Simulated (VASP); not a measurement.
# GaN (Cm) in VASP: further runs

Runs on GaN. Level: PBE. Tasks: single point.

Everything below comes from runs of VASP 6.6.1. Logs are shortened: lines on timing, memory, paths and dates and some standing lists are left out, and cuts for length are marked.

## (1) The cell of the first run

It takes space group Cm (No. 8, monoclinic). Conventional cell: a = 5.574 Å, b = 3.218 Å, c = 10.578 Å, α = 90.00°, β = 97.57°, γ = 90.00°. Within 2.7 Å of Ga (site symmetry m) lie 4 N at 1.97 to 1.98 Å and 1 Ga at 2.66 Å. Ga (site symmetry m) has 4 N at 1.97 to 1.98 Å within 2.6 Å. Within 2.7 Å of Ga (site symmetry m) lie 4 N at 1.97 to 2.42 Å and 1 Ga at 2.66 Å. Ga (site symmetry m) has 4 N at 1.97 to 1.98 Å within 2.6 Å. Within 2.6 Å of N (site symmetry m) lie 4 Ga at 1.97 to 1.98 Å. Within 2.6 Å of N (site symmetry m) lie 4 Ga at 1.97 to 1.98 Å. Within 2.6 Å of N (site symmetry m) lie 4 Ga at 1.97 to 2.42 Å. Within 2.6 Å of N (site symmetry m) lie 4 Ga at 1.97 to 1.98 Å.

## (2) Single point, PBE (the part above a cut slid along it)

INCAR

```
SYSTEM = GaN
  PREC = Accurate
  ENCUT = 520
  EDIFF = 1E-6
  ISMEAR = 0
  SIGMA = 0.05
  LREAL = .False.
  LASPH = .True.
  NELM = 100
  ALGO = Normal
  ISIF = 2
  LWAVE = .False.
  LCHARG = .True.
  GGA = PE
  LELF = .True.
  LVHAR = .True.
  NBANDS = 46
```

KPOINTS

```
regular mesh
0
Gamma
  10 10 3
  0 0 0
```

POSCAR

```
GaN
1.0
   -3.2184289111      0.0000000000      0.0000000000
   -1.6092144555     -2.7872411973      0.0000000000
   -1.2069108417     -0.6968102993     10.4860608832
Ga N
4 4
Direct
    0.2943793725      0.2943793725      0.1558158435
    0.1693793725      0.1693793725      0.6558158435
    0.4402127058      0.4402127058      0.9058158435
    0.5652127058      0.5652127058      0.4058158435
    0.1222872942      0.1222872942      0.8441841565
    0.2472872942      0.2472872942      0.3441841565
    0.6431206275      0.6431206275      0.0941841565
    0.5181206275      0.5181206275      0.5941841565
```

Potentials or basis: VASP PAW PBE potentials, release 64 (Ga_d, N).

On the command line:

```bash
> cat potpaw_PBE.64/Ga_d/POTCAR potpaw_PBE.64/N/POTCAR > POTCAR
> mpirun -np 1 vasp_std > vasp.out
```

OUTCAR:

```text
SYSTEM = GaN
   PREC = Accurate
   ENCUT = 520
   EDIFF = 1E-6
   ISMEAR = 0
   LREAL = .False.
   LASPH = .True.
   NELM = 100
   ISIF = 2
   GGA = PE

 ion  position               nearest neighbor table
   1  0.294  0.294  0.156-   7 1.97   7 1.97   7 1.97   6 1.98   3 2.66
   2  0.169  0.169  0.656-   8 1.97   8 1.97   8 1.97   5 1.98
   3  0.440  0.440  0.906-   5 1.97   5 1.97   5 1.97   1 2.66
   4  0.565  0.565  0.406-   6 1.97   6 1.97   6 1.97   8 1.98
   5  0.122  0.122  0.844-   3 1.97   3 1.97   3 1.97   2 1.98
   6  0.247  0.247  0.344-   4 1.97   4 1.97   4 1.97   1 1.98
   7  0.643  0.643  0.094-   1 1.97   1 1.97   1 1.97
   8  0.518  0.518  0.594-   2 1.97   2 1.97   2 1.97   4 1.98

  LATTYP: Found a base centered monoclinic cell.
 ALAT       =     5.5744823945
 B/A-ratio  =     0.5773502692
 C/A-ratio  =     1.8976224874
 COS(beta)  =    -0.1317438013

  Lattice vectors:

 A1 = (   3.2184289111,   0.0000000000,   0.0000000000)
 A2 = (   1.6092144555,   2.7872411973,   0.0000000000)
 A3 = (  -1.2069108417,  -0.6968102993,  10.4860608832)

Analysis of symmetry for initial positions (statically):
=====================================================================
 Subroutine PRICEL returns:
 Original cell was already a primitive cell.

 Routine SETGRP: Setting up the symmetry group for a
 base centered monoclinic supercell.

 Subroutine GETGRP returns: Found  2 space group operations
 (whereof  2 operations were pure point group operations)
 out of a pool of  4 trial point group operations.

The static configuration has the point symmetry C_1h.

Analysis of symmetry for dynamics (positions and initial velocities):
=====================================================================
 Subroutine PRICEL returns:
 Original cell was already a primitive cell.

 Routine SETGRP: Setting up the symmetry group for a
 base centered monoclinic supercell.

 Subroutine GETGRP returns: Found  2 space group operations
 (whereof  2 operations were pure point group operations)
 out of a pool of  4 trial point group operations.

The dynamic configuration has the point symmetry C_1h.

 Subroutine INISYM returns: Found  2 space group operations
 (whereof  2 operations are pure point group operations),
 and found     1 'primitive' translations

----------------------------------------------------------------------------------------

                                     Primitive cell

  volume of cell :      94.0656

  direct lattice vectors                    reciprocal lattice vectors
    -3.218428911  0.000000000  0.000000000    -0.310710607  0.179388852 -0.023841174
    -1.609214456 -2.787241197  0.000000000     0.000000000 -0.358777705 -0.023841174
    -1.206910842 -0.696810299 10.486060883     0.000000000  0.000000000  0.095364695

  length of vectors
     3.218428911  3.218428911 10.578263148     0.359568969  0.359568969  0.095364695

  position of ions in fractional coordinates (direct lattice)
     0.294379373  0.294379373  0.155815844
     0.169379373  0.169379373  0.655815844
     0.440212706  0.440212706  0.905815844
     0.565212706  0.565212706  0.405815844
     0.122287294  0.122287294  0.844184156
     0.247287294  0.247287294  0.344184156
     0.643120627  0.643120627  0.094184156
     0.518120627  0.518120627  0.594184156

  ion indices of the primitive-cell ions
   primitive index   ion index
                 1           1
                 2           2
                 3           3
                 4           4
                 5           5
                 6           6
                 7           7
                 8           8

----------------------------------------------------------------------------------------

 KPOINTS: regular mesh

Automatic generation of k-mesh.
 Grid dimensions read from file:
 generate k-points for:   10   10    3

 Generating k-lattice:

  Cartesian coordinates                     Fractional coordinates (reciprocal lattice)
    -0.031071061  0.017938885 -0.002384117     0.100000000  0.000000000  0.000000000
     0.000000000 -0.035877770 -0.002384117     0.000000000  0.100000000  0.000000000
     0.000000000  0.000000000  0.031788232     0.000000000  0.000000000  0.333333333

  Length of vectors
     0.035956897  0.035956897  0.031788232

  Shift w.r.t. Gamma in fractional coordinates (k-lattice)
     0.000000000  0.000000000  0.000000000

 Subroutine IBZKPT returns following result:
 ===========================================

 Found     86 irreducible k-points:

 Following reciprocal coordinates:
            Coordinates               Weight
  0.000000  0.000000  0.000000      1.000000
  0.100000  0.000000 -0.000000      4.000000
  0.200000  0.000000 -0.000000      4.000000
  0.300000  0.000000 -0.000000      4.000000
  0.400000  0.000000  0.000000      4.000000
  0.500000 -0.000000 -0.000000      2.000000
[... 16 lines left out ...]
  0.300000  0.300000  0.000000      2.000000
  0.400000  0.300000  0.000000      4.000000
 [... further k-points ...]
   k-points           NKPTS =     86   k-points in BZ     NKDIM =     86   number of bands    NBANDS=     46
   number of dos      NEDOS =    301   number of ions     NIONS =      8
   total plane-waves  NPLWV =  46080
   dimension x,y,z NGX =    24 NGY =   24 NGZ =   80
   dimension x,y,z NGXF=    48 NGYF=   48 NGZF=  160
   ions per type =               4   4
   NGX,Y,Z   is equivalent  to a cutoff of  12.40, 12.40, 12.57 a.u.
   NGXF,Y,Z  is equivalent  to a cutoff of  24.79, 24.79, 25.15 a.u.
 SYSTEM =  GaN
   PREC   = accura    normal or accurate (medium, high low for compatibility)
   ISTART =      0    job   : 0-new  1-cont  2-samecut
   ICHARG =      2    charge: 1-file 2-atom 10-const
   ISPIN  =      1    spin polarized calculation?
   LNONCOLLINEAR =      F non collinear calculations
   LSORBIT =      F    spin-orbit coupling
   LASPH  =      T    aspherical Exc in radial PAW
   ENCUT  =  520.0 eV  38.22 Ry    6.18 a.u.   5.98  5.98 19.67*2*pi/ulx,y,z
   NELM   =    100;   NELMIN=  2; NELMDL= -5     # of ELM steps
   EDIFF  = 0.1E-05   stopping-criterion for ELM
   LREAL  =      F    real-space projection
   EDIFFG = 0.1E-04   stopping-criterion for IOM
   NSW    =      0    number of steps for IOM
   IBRION =     -1    ionic relax: 0-MD 1-quasi-New 2-CG
   NFREE  =      0    steps in history (QN), initial steepest desc. (CG)
   ISIF   =      2    stress and relaxation
   ISYM   =      2    0-nonsym 1-usesym 2-fastsym
   POTIM  = 0.5000    time-step for ionic-motion
   TEBEG  =    0.0;   TEEND  =   0.0 temperature during run
   PSTRESS=    0.0 pullay stress
   NELECT =      72.0000    total number of electrons
   NUPDOWN=      -1.0000    fix difference up-down
   EMIN   =  10.00;   EMAX   =-10.00  energy-range for DOS
   EFERMI =   0.00;   METHOD = LEGACY
   ISMEAR =     0;   SIGMA  =   0.05  broadening in eV -4-tet -1-fermi 0-gaus
   EFERMI_NEDOS =   21; number of points for ismear=-14 and -15
   IALGO  =     38    algorithm
   IMIX   =      4    mixing-type and parameters
     AMIX     =   0.40;   BMIX     =  1.00
     AMIX_MAG =   1.60;   BMIX_MAG =  1.00
  volume/ion in A,a.u.               =      11.76        79.35
  Fermi-wavevector in a.u.,A,eV,Ry     =   1.497529  2.829920 30.512351  2.242595
  Thomas-Fermi vector in A             =   2.609406
   LORBIT       =      0    0 simple, 1 ext, 2 COOP (PROOUT), +10 PAW based schemes
   GGA     = PE    functional components
   LHFCALC =     F    Hartree Fock is set to
   AEXX    =    0.0000 exact exchange contribution
   IVDW    =     0    specifies the selected vdW correction
   LEPSILON=     F    determine dielectric tensor
   LRPA    =     F    only Hartree local field effects (RPA)
 non-spin polarized calculation
 Gauss-broadening in eV      SIGMA  =   0.05
  energy-cutoff  :      520.00
  volume of cell :       94.07
 maximum number of plane-waves:      2562
   NGX = 11   NGY = 11   NGZ = 39

 number of electron      71.9999953 magnetization

 Free energy of the ion-electron system (eV)
  ---------------------------------------------------
  ext. energy  EPLUGINS =         0.00000000
  ---------------------------------------------------
  free energy    TOTEN  =       -47.45987985 eV

  energy without entropy =      -47.45987985  energy(sigma->0) =      -47.45987985

 E-fermi :   5.4394     XC(G=0): -11.5551

 val. band max:        5.1977357605   @ k =   0.0000   0.0000   0.0000
 cond. band min:       6.2931049960   @ k =   0.0000   0.0000   0.0000
 fundamental gap:      1.0953692355
 Fermi energy:         5.4394283200

 k-point     1 :       0.0000    0.0000    0.0000
  band No.  band energies     occupation
      1     -10.7665      2.00000
      2     -10.3110      2.00000
      3     -10.0815      2.00000
      4      -9.6436      2.00000
      5      -8.8940      2.00000
      6      -8.8429      2.00000
[... 38 lines left out ...]
     45      14.7250      0.00000
     46      15.1673      0.00000

 k-point     2 :       0.1000    0.0000   -0.0000
  band No.  band energies     occupation
      1     -10.6809      2.00000
      2     -10.2597      2.00000
      3     -10.0306      2.00000
      4      -9.6152      2.00000
      5      -8.9055      2.00000
      6      -8.8400      2.00000
[... 38 lines left out ...]
     45      14.7339      0.00000
     46      14.9281      0.00000

 k-point     3 :       0.2000    0.0000   -0.0000
  band No.  band energies     occupation
      1     -10.4728      2.00000
      2     -10.1374      2.00000
      3      -9.9149      2.00000
      4      -9.5445      2.00000
      5      -8.9031      2.00000
      6      -8.8206      2.00000
[... 1018 lines left out ...]
     45      14.4434      0.00000
     46      14.9691      0.00000

 k-point    24 :       0.4000    0.3000    0.0000
  band No.  band energies     occupation
      1     -10.1875      2.00000
      2      -9.9456      2.00000
      3      -9.7524      2.00000
      4      -9.4438      2.00000
      5      -8.9013      2.00000
      6      -8.8422      2.00000
[... 38 lines left out ...]
     45      14.2945      0.00000
     46      14.5980      0.00000

 [... further k-points ...]

------------------------ aborting loop because EDIFF is reached ----------------------------------------

  FORCE on cell =-STRESS in cart. coord.  units (eV):
  Direction    XX          YY          ZZ          XY          YZ          ZX
  --------------------------------------------------------------------------------------
  -------------------------------------------------------------------------------------
  Total       -2.2590008     -0.8945205      1.4052680     -1.1816746      0.9014865      1.5614208
  in kB      -38.4765499    -15.2359674     23.9353006    -20.1269349     15.3546165     26.5949817
  external PRESSURE =      -9.9257389 kB  Pullay stress =       0.0000000 kB

 VOLUME and BASIS-vectors are now :
 -----------------------------------------------------------------------------
  energy-cutoff  :      520.00
  volume of cell :       94.07
      direct lattice vectors                 reciprocal lattice vectors
    -3.218428911  0.000000000  0.000000000    -0.310710607  0.179388852 -0.023841174
    -1.609214456 -2.787241197  0.000000000     0.000000000 -0.358777705 -0.023841174
    -1.206910842 -0.696810299 10.486060883     0.000000000  0.000000000  0.095364695

 POSITION                                       TOTAL-FORCE (eV/Angst)
 -----------------------------------------------------------------------------------
     -1.60921     -0.92908      1.63389         0.297729      0.171894      0.640663
     -1.60921     -0.92908      6.87692        -0.005640     -0.003256     -0.237577
     -3.21843     -1.85816      9.49844        -0.765583     -0.442009     -0.198956
     -3.21843     -1.85816      4.25541         0.010694      0.006174     -0.246468
     -1.60921     -0.92908      8.85217         0.056355      0.032536      0.152209
     -1.60921     -0.92908      3.60914         0.007922      0.004574      0.269143
     -3.21843     -1.85816      0.98762         0.389798      0.225050     -0.564514
     -3.21843     -1.85816      6.23065         0.008725      0.005038      0.185502
 -----------------------------------------------------------------------------------
    total drift:                               -0.002049     -0.001183     -0.001717

  FREE ENERGIE OF THE ION-ELECTRON SYSTEM (eV)
  ---------------------------------------------------
  free  energy   TOTEN  =       -47.4598798536 eV

  energy  without entropy=      -47.4598798536  energy(sigma->0) =      -47.45987985
```

It took 8 min on 1 thread of Intel Xeon Platinum 8375C at 2.90GHz (Ice Lake), shared host; peak memory 0.38 GiB.

Results:

```
Free energy            : -47.4599 eV
Pressure               : -1.0 GPa
Largest force          : 0.906 eV/Å
Band gap on the k mesh : 1.10 eV
```

Forces on the atoms (eV/Å):
```
Ga   0.298  0.172  0.641
Ga  -0.006 -0.003 -0.238
Ga  -0.766 -0.442 -0.199
Ga   0.011  0.006 -0.246
N    0.056  0.033  0.152
N    0.008  0.005  0.269
N    0.390  0.225 -0.565
N    0.009  0.005  0.186
```

Levels at points of the mesh, in eV from the valence-band top:
```
           k point  band 33  band 34  band 35  band 36  band 37  band 38  band 39  band 40
(0.00, 0.00, 0.00)    -0.49    -0.23    -0.10     0.00     1.10     3.49     3.82     3.93
(0.50, 0.00, 0.00)    -2.00    -1.63    -1.34    -0.97     2.37     4.08     4.81     5.03
(0.50, 0.50, 0.00)    -2.12    -1.95    -1.11    -1.07     2.61     4.47     4.70     4.99
```

Caveat: the cell differs from its parent crystal (the part above a cut slid along it); the stress differs along the axes, from -4 to 2 GPa.

## (3) Single point, PBE (the part above a cut slid along it)

INCAR

```
SYSTEM = GaN
PREC     = Accurate       ! precision mode
ENCUT    = 520            ! plane-wave cutoff, eV
EDIFF    = 1E-6           ! SCF threshold, eV
ISMEAR   = 0              ! smearing method
SIGMA    = 0.05           ! smearing width, eV
LREAL    = .False.        ! projectors in reciprocal space
LASPH    = .True.         ! aspherical terms in the spheres
NELM     = 80             ! most SCF steps
ALGO     = Normal         ! electronic algorithm
ISIF     = 2              ! what is computed and relaxed
LWAVE    = .False.        ! write WAVECAR
LCHARG   = .True.         ! write CHGCAR
GGA      = PE             ! functional
LELF     = .True.         ! ELF
LVHAR    = .True.       
NBANDS   = 46             ! bands
```

KPOINTS is that of step 2.

POSCAR

```
GaN
1.0
   -3.2184289111      0.0000000000      0.0000000000
   -1.6092144555     -2.7872411973      0.0000000000
   -2.0116789909     -1.1614434069     10.4860608832
Ga N
4 4
Direct
    0.2684048713      0.2684048713      0.1558158435
    0.0600548713      0.0600548713      0.6558158435
    0.2892132047      0.2892132047      0.9058158435
    0.4975632047      0.4975632047      0.4058158435
   -0.0184382047     -0.0184382047      0.8441841565
    0.1899117953      0.1899117953      0.3441841565
    0.6274201287      0.6274201287      0.0941841565
    0.4190701287      0.4190701287      0.5941841565
```

Potentials or basis: VASP PAW PBE potentials, release 64 (Ga_d, N).

On the command line:

```bash
> cat potpaw_PBE.64/Ga_d/POTCAR potpaw_PBE.64/N/POTCAR > POTCAR
> mpirun -np 1 vasp_std > vasp.out
```

Run time: 8.4 min. Hardware: 1 thread of Intel Xeon Platinum 8375C at 2.90GHz (Ice Lake), shared host; peak memory 0.39 GiB.

It converged, with:

- Free energy: -47.3526 eV
- Pressure: -1.0 GPa
- Largest force: 0.763 eV/Å
- Band gap on the k mesh: 1.04 eV

Forces on the atoms (eV/Å):
```
Ga  -0.336 -0.194  0.656
Ga  -0.031 -0.018 -0.260
Ga   0.434  0.250 -0.248
Ga  -0.007 -0.004 -0.264
N   -0.236 -0.136  0.120
N    0.026  0.015  0.290
N    0.165  0.095 -0.491
N   -0.015 -0.009  0.197
```

Stress tensor (GPa, compression positive):
```
-1.66  2.17 -0.22
 2.17 -4.16 -0.12
-0.22 -0.12  2.90
```

Levels at points of the mesh, in eV from the valence-band top:
| k point | band 33 | band 34 | band 35 | band 36 | band 37 | band 38 | band 39 | band 40 |
| --- | --- | --- | --- | --- | --- | --- | --- | --- |
| (0.00, 0.00, 0.00) | -0.49 | -0.23 | -0.11 | 0.00 | 1.04 | 3.45 | 3.80 | 3.93 |
| (0.50, 0.00, 0.00) | -2.02 | -1.65 | -1.31 | -0.68 | 2.18 | 4.06 | 4.84 | 5.11 |
| (0.50, 0.50, 0.00) | -2.01 | -1.97 | -1.16 | -1.14 | 2.30 | 4.28 | 4.67 | 4.91 |

Caveat: the cell differs from its parent crystal (the part above a cut slid along it); the stress differs along the axes, from -4 to 3 GPa.
